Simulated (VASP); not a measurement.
# DyBe2F2 (P6/mmm) in VASP: a series of runs

The runs below take DyBe2F2 through single point, with PBE.

Program: VASP 6.6.1. These are calculated values, not measurements. Logs are shortened: lines on timing, memory, paths and dates and some standing lists are left out, and cuts for length are marked.

### 1 The cell of the first run

It takes space group P6/mmm (No. 191, hexagonal). Conventional cell: a = 3.773 Å, b = 3.773 Å, c = 5.296 Å, α = 90.00°, β = 90.00°, γ = 120.00°. Within 2.3 Å of Dy (site symmetry 6/mmm) lie 2 Be at 1.70 Å and 6 F at 2.18 Å. Be (site symmetry 6mm) has 1 Dy at 1.70 Å and 1 Be at 1.90 Å within 2.3 Å. F (site symmetry -6m2) has 3 Dy at 2.18 Å and 3 F at 2.18 Å and 6 Be at 2.76 Å within 2.9 Å.

The cell was built from a structure type or drawn by symmetry, and may not be a known phase.

### 2 Single point, PBE

INCAR

```
SYSTEM = DyBe2F2
ALGO = Normal
EDIFF = 1E-6
ENCUT = 600
GGA = PE
GGA_COMPAT = .False.
ISIF = 2
ISMEAR = 0
LASPH = .True.
LCHARG = .True.
LELF = .True.
LMAXMIX = 6
LREAL = .False.
LVHAR = .True.
LWAVE = .False.
NBANDS = 22
NELM = 200
PREC = Accurate
SIGMA = 0.1
```

KPOINTS

```
k-points
0
Gamma
  6 6 4
  0 0 0
```

POSCAR

```
DyBe2F2
1.0
    3.7731273400      0.0000000000      0.0000000000
   -1.8865636700      3.2676241300      0.0000000000
    0.0000000000      0.0000000000      5.2963814600
Dy Be F
1 2 2
Direct
    0.0000000000      0.0000000000      0.5000000000
    0.0000000000      0.0000000000      0.8203660300
    0.0000000000      0.0000000000      0.1796339700
    0.3333333300      0.6666666700      0.5000000000
    0.6666666700      0.3333333300      0.5000000000
```

Potentials or basis: VASP PAW PBE potentials, release 64 (Dy_3, Be, F), 4f in core.

The run is started by

```
$ cat potpaw_PBE.64/Dy_3/POTCAR potpaw_PBE.64/Be/POTCAR potpaw_PBE.64/F/POTCAR > POTCAR
$ mpirun -np 1 vasp_std > vasp.out
```

OUTCAR:

```text
SYSTEM = DyBe2F2
   EDIFF = 1E-6
   ENCUT = 600
   GGA = PE
   ISIF = 2
   ISMEAR = 0
   LASPH = .True.
   LREAL = .False.
   NELM = 200
   PREC = Accurate

 ion  position               nearest neighbor table
   1  0.000  0.000  0.500-   2 1.70   3 1.70   4 2.18   5 2.18   5 2.18   4 2.18   5 2.18   4 2.18

   2  0.000  0.000  0.820-   1 1.70   3 1.90
   3  0.000  0.000  0.180-   1 1.70   2 1.90
   4  0.333  0.667  0.500-   1 2.18   1 2.18   1 2.18
   5  0.667  0.333  0.500-   1 2.18   1 2.18   1 2.18

  LATTYP: Found a hexagonal cell.
 ALAT       =     3.7731273400
 C/A-ratio  =     1.4037112938

  Lattice vectors:

 A1 = (   3.7731273400,   0.0000000000,   0.0000000000)
 A2 = (  -1.8865636700,   3.2676241300,   0.0000000000)
 A3 = (   0.0000000000,   0.0000000000,   5.2963814600)

Analysis of symmetry for initial positions (statically):
=====================================================================
 Subroutine PRICEL returns:
 Original cell was already a primitive cell.

 Routine SETGRP: Setting up the symmetry group for a
 hexagonal supercell.

 Subroutine GETGRP returns: Found 24 space group operations
 (whereof 24 operations were pure point group operations)
 out of a pool of 24 trial point group operations.

The static configuration has the point symmetry D_6h.

Analysis of symmetry for dynamics (positions and initial velocities):
=====================================================================
 Subroutine PRICEL returns:
 Original cell was already a primitive cell.

 Routine SETGRP: Setting up the symmetry group for a
 hexagonal supercell.

 Subroutine GETGRP returns: Found 24 space group operations
 (whereof 24 operations were pure point group operations)
 out of a pool of 24 trial point group operations.

The dynamic configuration has the point symmetry D_6h.

 Subroutine INISYM returns: Found 24 space group operations
 (whereof 24 operations are pure point group operations),
 and found     1 'primitive' translations

----------------------------------------------------------------------------------------

                                     Primitive cell

  volume of cell :      65.2999

  direct lattice vectors                    reciprocal lattice vectors
     3.773127340  0.000000000  0.000000000     0.265032136  0.153016375  0.000000000
    -1.886563670  3.267624130  0.000000000     0.000000000  0.306032750  0.000000000
     0.000000000  0.000000000  5.296381460     0.000000000  0.000000000  0.188808153

  length of vectors
     3.773127340  3.773127342  5.296381460     0.306032751  0.306032750  0.188808153

  position of ions in fractional coordinates (direct lattice)
     0.000000000  0.000000000  0.500000000
     0.000000000  0.000000000  0.820366030
     0.000000000  0.000000000  0.179633970
     0.333333330  0.666666670  0.500000000
     0.666666670  0.333333330  0.500000000

  ion indices of the primitive-cell ions
   primitive index   ion index
                 1           1
                 2           2
                 3           3
                 4           4
                 5           5

----------------------------------------------------------------------------------------

 KPOINTS: k-points

Automatic generation of k-mesh.
 Grid dimensions read from file:
 generate k-points for:    6    6    4

 Generating k-lattice:

  Cartesian coordinates                     Fractional coordinates (reciprocal lattice)
     0.044172023  0.025502729  0.000000000     0.166666667  0.000000000  0.000000000
     0.000000000  0.051005458  0.000000000     0.000000000  0.166666667  0.000000000
     0.000000000  0.000000000  0.047202038     0.000000000  0.000000000  0.250000000

  Length of vectors
     0.051005458  0.051005458  0.047202038

  Shift w.r.t. Gamma in fractional coordinates (k-lattice)
     0.000000000  0.000000000  0.000000000

 Subroutine IBZKPT returns following result:
 ===========================================

 Found     21 irreducible k-points:

 Following reciprocal coordinates:
            Coordinates               Weight
  0.000000  0.000000  0.000000      1.000000
  0.166667  0.000000  0.000000      6.000000
  0.333333 -0.000000  0.000000      6.000000
  0.500000 -0.000000  0.000000      3.000000
  0.166667  0.166667  0.000000      6.000000
  0.333333  0.166667  0.000000     12.000000
[... 13 lines left out ...]
  0.333333  0.166667  0.500000     12.000000
  0.333333  0.333333  0.500000      2.000000
   k-points           NKPTS =     21   k-points in BZ     NKDIM =     21   number of bands    NBANDS=     22
   number of dos      NEDOS =    301   number of ions     NIONS =      5
   total plane-waves  NPLWV =  37800
   dimension x,y,z NGX =    30 NGY =   30 NGZ =   42
   dimension x,y,z NGXF=    60 NGYF=   60 NGZF=   84
   ions per type =               1   2   2
   NGX,Y,Z   is equivalent  to a cutoff of  13.22, 13.22, 13.18 a.u.
   NGXF,Y,Z  is equivalent  to a cutoff of  26.44, 26.44, 26.37 a.u.
 SYSTEM =  DyBe2F2
   PREC   = accura    normal or accurate (medium, high low for compatibility)
   ISTART =      0    job   : 0-new  1-cont  2-samecut
   ICHARG =      2    charge: 1-file 2-atom 10-const
   ISPIN  =      1    spin polarized calculation?
   LNONCOLLINEAR =      F non collinear calculations
   LSORBIT =      F    spin-orbit coupling
   LASPH  =      T    aspherical Exc in radial PAW
   ENCUT  =  600.0 eV  44.10 Ry    6.64 a.u.   7.54  7.54 10.58*2*pi/ulx,y,z
   NELM   =    200;   NELMIN=  2; NELMDL= -5     # of ELM steps
   EDIFF  = 0.1E-05   stopping-criterion for ELM
   LREAL  =      F    real-space projection
   EDIFFG = 0.1E-04   stopping-criterion for IOM
   NSW    =      0    number of steps for IOM
   IBRION =     -1    ionic relax: 0-MD 1-quasi-New 2-CG
   NFREE  =      0    steps in history (QN), initial steepest desc. (CG)
   ISIF   =      2    stress and relaxation
   ISYM   =      2    0-nonsym 1-usesym 2-fastsym
   POTIM  = 0.5000    time-step for ionic-motion
   TEBEG  =    0.0;   TEEND  =   0.0 temperature during run
   PSTRESS=    0.0 pullay stress
   NELECT =      27.0000    total number of electrons
   NUPDOWN=      -1.0000    fix difference up-down
   EMIN   =  10.00;   EMAX   =-10.00  energy-range for DOS
   EFERMI =   0.00;   METHOD = LEGACY
   ISMEAR =     0;   SIGMA  =   0.10  broadening in eV -4-tet -1-fermi 0-gaus
   EFERMI_NEDOS =   21; number of points for ismear=-14 and -15
   IALGO  =     38    algorithm
   IMIX   =      4    mixing-type and parameters
     AMIX     =   0.40;   BMIX     =  1.00
     AMIX_MAG =   1.60;   BMIX_MAG =  1.00
  volume/ion in A,a.u.               =      13.06        88.13
  Fermi-wavevector in a.u.,A,eV,Ry     =   1.219622  2.304751 20.238355  1.487477
  Thomas-Fermi vector in A             =   2.354867
   LORBIT       =      0    0 simple, 1 ext, 2 COOP (PROOUT), +10 PAW based schemes
   GGA     = PE    functional components
   LHFCALC =     F    Hartree Fock is set to
   AEXX    =    0.0000 exact exchange contribution
   IVDW    =     0    specifies the selected vdW correction
   LEPSILON=     F    determine dielectric tensor
   LRPA    =     F    only Hartree local field effects (RPA)
 non-spin polarized calculation
 Gauss-broadening in eV      SIGMA  =   0.10
  energy-cutoff  :      600.00
  volume of cell :       65.30
 maximum number of plane-waves:      2196
   NGX = 15   NGY = 15   NGZ = 21

 number of electron      27.0000026 magnetization

 Free energy of the ion-electron system (eV)
  ---------------------------------------------------
  ext. energy  EPLUGINS =         0.00000000
  ---------------------------------------------------
  free energy    TOTEN  =        -8.84509472 eV

  energy without entropy =       -8.81265513  energy(sigma->0) =       -8.82887492

 E-fermi :   2.6978     XC(G=0):  -9.7551

 val. band max:        2.6563148172   @ k =   0.3333  -0.0000   0.2500
 cond. band min:       2.7392355000   @ k =   0.5000  -0.0000   0.2500
 fundamental gap:      0.0829206828
 Fermi energy:         2.6978169603

 k-point     1 :       0.0000    0.0000    0.0000
  band No.  band energies     occupation
      1     -22.6572      2.00000
      2     -21.8841      2.00000
      3     -20.7049      2.00000
      4     -19.5742      2.00000
      5     -19.5742      2.00000
      6      -5.8683      2.00000
[... 14 lines left out ...]
     21      12.0917      0.00000
     22      14.0808      0.00000

 k-point     2 :       0.1667    0.0000    0.0000
  band No.  band energies     occupation
      1     -23.0014      2.00000
      2     -21.8699      2.00000
      3     -20.8983      2.00000
      4     -19.6256      2.00000
      5     -18.9909      2.00000
      6      -5.4865      2.00000
[... 14 lines left out ...]
     21      11.9732      0.00000
     22      14.0598      0.00000

 k-point     3 :       0.3333   -0.0000    0.0000
  band No.  band energies     occupation
      1     -23.4753      2.00000
      2     -21.8412      2.00000
      3     -21.3194      2.00000
      4     -19.7257      2.00000
      5     -17.9101      2.00000
      6      -4.5344      2.00000
[... 14 lines left out ...]
     21      12.0067      0.00000
     22      13.7390      0.00000
[... 401 lines left out ...]
 k-point    20 :       0.3333    0.1667    0.5000
  band No.  band energies     occupation
      1     -23.4741      2.00000
      2     -22.0840      2.00000
      3     -21.8295      2.00000
      4     -19.0531      2.00000
      5     -17.7037      2.00000
      6      -5.1465      2.00000
[... 14 lines left out ...]
     21      10.6477      0.00000
     22      11.8041      0.00000

 k-point    21 :       0.3333    0.3333    0.5000
  band No.  band energies     occupation
      1     -22.9928      2.00000
      2     -22.9928      2.00000
      3     -21.8223      2.00000
      4     -18.1212      2.00000
      5     -18.1212      2.00000
      6      -5.6809      2.00000
[... 14 lines left out ...]
     21       9.7010      0.00000
     22      11.8013      0.00000

------------------------ aborting loop because EDIFF is reached ----------------------------------------

  FORCE on cell =-STRESS in cart. coord.  units (eV):
  Direction    XX          YY          ZZ          XY          YZ          ZX
  --------------------------------------------------------------------------------------
  -------------------------------------------------------------------------------------
  Total       10.9162614     10.9162614     51.4141643      0.0000000      0.0000000      0.0000000
  in kB      267.8376922    267.8376925   1261.4805239      0.0000000      0.0000000      0.0000000
  external PRESSURE =     599.0519695 kB  Pullay stress =       0.0000000 kB

 VOLUME and BASIS-vectors are now :
 -----------------------------------------------------------------------------
  energy-cutoff  :      600.00
  volume of cell :       65.30
      direct lattice vectors                 reciprocal lattice vectors
     3.773127340  0.000000000  0.000000000     0.265032136  0.153016375  0.000000000
    -1.886563670  3.267624130  0.000000000     0.000000000  0.306032750  0.000000000
     0.000000000  0.000000000  5.296381460     0.000000000  0.000000000  0.188808153

 POSITION                                       TOTAL-FORCE (eV/Angst)
 -----------------------------------------------------------------------------------
      0.00000      0.00000      2.64819         0.000000      0.000000      0.000000
      0.00000      0.00000      4.34497         0.000000     -0.000000     14.376402
      0.00000      0.00000      0.95141         0.000000      0.000000    -14.376402
     -0.00000      2.17842      2.64819        -0.000000     -0.000000      0.000000
      1.88656      1.08921      2.64819        -0.000000      0.000000      0.000000
 -----------------------------------------------------------------------------------
    total drift:                               -0.000000      0.000000      0.000000

  FREE ENERGIE OF THE ION-ELECTRON SYSTEM (eV)
  ---------------------------------------------------
  free  energy   TOTEN  =        -8.8450947193 eV

  energy  without entropy=       -8.8126551278  energy(sigma->0) =       -8.82887492
```

Wall time 36 s (1 thread of Intel Xeon Platinum 8488C (Sapphire Rapids), shared host); peak memory 0.21 GiB.

What came out:

```yaml
Free_energy: -8.8451 eV
Pressure: 59.9 GPa
Largest_force: 14.376 eV/Å
Band_gap_on_the_k_mesh: zero (an odd number of electrons rules out a gap without spin polarisation)
```

Forces on the atoms (eV/Å):
```
Dy    0.000   0.000   0.000
Be    0.000   0.000  14.376
Be    0.000   0.000 -14.376
F     0.000   0.000   0.000
F     0.000   0.000   0.000
```

Stress tensor (GPa, compression positive):
```
 26.78   0.00   0.00
  0.00  26.78   0.00
  0.00   0.00 126.15
```

Levels at points of the mesh, in eV from the Fermi level:
```
           k point  band 9  band 10  band 11  band 12  band 13  band 14  band 15  band 16  band 17  band 18
(0.00, 0.00, 0.00)   -4.59    -4.26    -3.53    -3.53     0.39     0.86     0.86     3.96     4.00     4.00
(0.50, 0.00, 0.00)   -5.34    -4.80    -4.74    -2.43    -0.19     0.30     0.69     1.25     3.07     5.54
(0.00, 0.00, 0.50)   -4.60    -3.53    -3.53    -3.02    -1.58     0.13     0.13     5.43     7.10     7.10
(0.50, 0.00, 0.50)   -5.39    -4.80    -4.74    -1.82    -0.66    -0.51    -0.44     3.54     5.99     6.12
```

Caveat: atoms lie so close that the PAW spheres overlap strongly, which falsifies energies and pressures; the cell stands under pressure; spin-orbit coupling is left out, which moves the levels of the heavy elements; the 4f electrons are frozen in the core, so they carry no moment and show no levels; an odd number of electrons without spin polarisation forces a metal; a magnetic or distorted state may lie lower; the run has no spin polarisation. With open d or f shells a metallic result of PBE can be an artefact of self-interaction; +U or a hybrid may open a gap.

### 3 Single point, PBE

This run uses another cell than the first one, of 22.09 Å³/atom.

INCAR

```
PREC = Accurate ; ENCUT = 600
EDIFF = 1E-6 ; ISMEAR = 0
SIGMA = 0.1 ; LREAL = F
LASPH = T ; NELM = 200
ALGO = Normal ; ISIF = 2
LWAVE = F ; LCHARG = F
GGA = PE ; NBANDS = 22
GGA_COMPAT = F ; LMAXMIX = 6
```

KPOINTS

```
Automatic mesh
0
Gamma
  6 6 4
```

POSCAR

```
DyBe2F2
1.0
    3.9858959891      0.0000000000      0.0000000000
   -1.9929479946      3.4518871834      0.0000000000
    0.0000000000      0.0000000000      8.0259765484
Dy Be F
1 2 2
Direct
    0.0000000000      0.0000000000      0.5000000000
    0.0000000000      0.0000000000      0.8679685501
    0.0000000000      0.0000000000      0.1320314499
    0.3333333333      0.6666666667      0.5000000000
    0.6666666667      0.3333333333      0.5000000000
```

Potentials or basis: VASP PAW PBE potentials, release 64 (Dy_3, Be, F), 4f in core.

The run is started by

```
$ cat potpaw_PBE.64/Dy_3/POTCAR potpaw_PBE.64/Be/POTCAR potpaw_PBE.64/F/POTCAR > POTCAR
$ mpirun -np 1 vasp_std > vasp.out
```

Run time: 51 s. Hardware: 1 thread of Intel Xeon Platinum 8488C (Sapphire Rapids), shared host; peak memory 0.28 GiB.

Results (log left out):

| Quantity | Value |
| --- | --- |
| Free energy | -21.0286 eV |
| Pressure | 0.2 GPa |
| Largest force | 0.022 eV/Å |
| Band gap on the k mesh | zero (an odd number of electrons rules out a gap without spin polarisation) |

Forces on the atoms (eV/Å):
```
Dy   0.000  0.000  0.000
Be   0.000  0.000 -0.022
Be   0.000  0.000  0.022
F    0.000  0.000  0.000
F    0.000  0.000  0.000
```

Stress tensor (GPa, compression positive):
```
 0.37  0.00  0.00
 0.00  0.37  0.00
 0.00  0.00 -0.01
```

Levels at points of the mesh, in eV from the Fermi level:
| k point | band 10 | band 11 | band 12 | band 13 | band 14 | band 15 | band 16 | band 17 | band 18 | band 19 |
| --- | --- | --- | --- | --- | --- | --- | --- | --- | --- | --- |
| (0.00, 0.00, 0.00) | -4.49 | -4.49 | -4.47 | -1.43 | -1.05 | 3.21 | 3.21 | 3.65 | 3.65 | 5.26 |
| (0.50, 0.00, 0.00) | -5.32 | -5.25 | -2.85 | -0.50 | -0.24 | 0.01 | 1.58 | 2.54 | 2.70 | 4.54 |
| (0.00, 0.00, 0.50) | -4.49 | -4.49 | -4.18 | -2.71 | 0.59 | 2.83 | 2.83 | 4.18 | 4.52 | 4.52 |
| (0.50, 0.00, 0.50) | -5.32 | -5.25 | -2.66 | -1.31 | -0.45 | 1.35 | 1.77 | 2.01 | 3.60 | 3.87 |

Caveat: spin-orbit coupling is left out, which moves the levels of the heavy elements; the 4f electrons are frozen in the core, so they carry no moment and show no levels; an odd number of electrons without spin polarisation forces a metal; a magnetic or distorted state may lie lower; the run has no spin polarisation. Spin polarisation is off, so any magnetic state and its effect on volume and gap are missing.
